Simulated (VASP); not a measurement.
Wanted: the native input for a VASP 6.6.1 run.

| Property | Result |
| --- | --- |
| Task | single point |
| Functional | PBE |
| Potentials or basis | VASP PAW PBE potentials, release 64 (B, P, Al) |
| Cutoff | 500 eV |
| k mesh | 4 × 4 × 4 |
| Occupations | gaussian, width 0.01 eV |
| Spin | no spin polarisation |
| Dipole correction | no |
| Further INCAR settings | ALGO = Normal; EDIFF = 1e-06; NBANDS = 26 |

The structure of AlB3P4 lies in POSCAR:

```
AlB3P4
1.0
    4.9096526704      0.0000000000      0.0000000000
    0.0000000000      4.9096526704      0.0000000000
    0.0000000000      0.0000000000      4.9096526704
B P Al
3 4 1
Direct
    0.5000000000      0.0000000000      0.0000000000
    0.0000000000      0.5000000000      0.0000000000
    0.0000000000      0.0000000000      0.5000000000
    0.7684396137      0.2315603863      0.2315603863
    0.2315603863      0.7684396137      0.2315603863
    0.2315603863      0.2315603863      0.7684396137
    0.7684396137      0.7684396137      0.7684396137
    0.5000000000      0.5000000000      0.5000000000
```

The input as run:

INCAR

```
ALGO = Normal
EDIFF = 1E-6
ENCUT = 500
GGA = PE
GGA_COMPAT = False
ISIF = 2
ISMEAR = 0
LASPH = True
LCHARG = False
LREAL = False
LWAVE = False
NBANDS = 26
NELM = 120
PREC = Accurate
SIGMA = 0.01
```

KPOINTS

```
k-points
0
Gamma
  4 4 4
```

Potentials or basis: VASP PAW PBE potentials, release 64 (B, P, Al).

Run with:

```bash
$ cat potpaw_PBE.64/B/POTCAR potpaw_PBE.64/P/POTCAR potpaw_PBE.64/Al/POTCAR > POTCAR
$ mpirun -np 1 vasp_std > vasp.out
```

It gave:

| Item | Value |
| --- | --- |
| Pressure | -6.9 GPa |
| Largest force | 0.162 eV/Å |
| Band gap on the k mesh | 0.97 eV |

Caveat: the cell stands under tension.

It took 29 s on 1 thread of Intel(R) Xeon(R) Processor (Emerald Rapids), with other jobs on the host, peak memory 0.2 GiB.
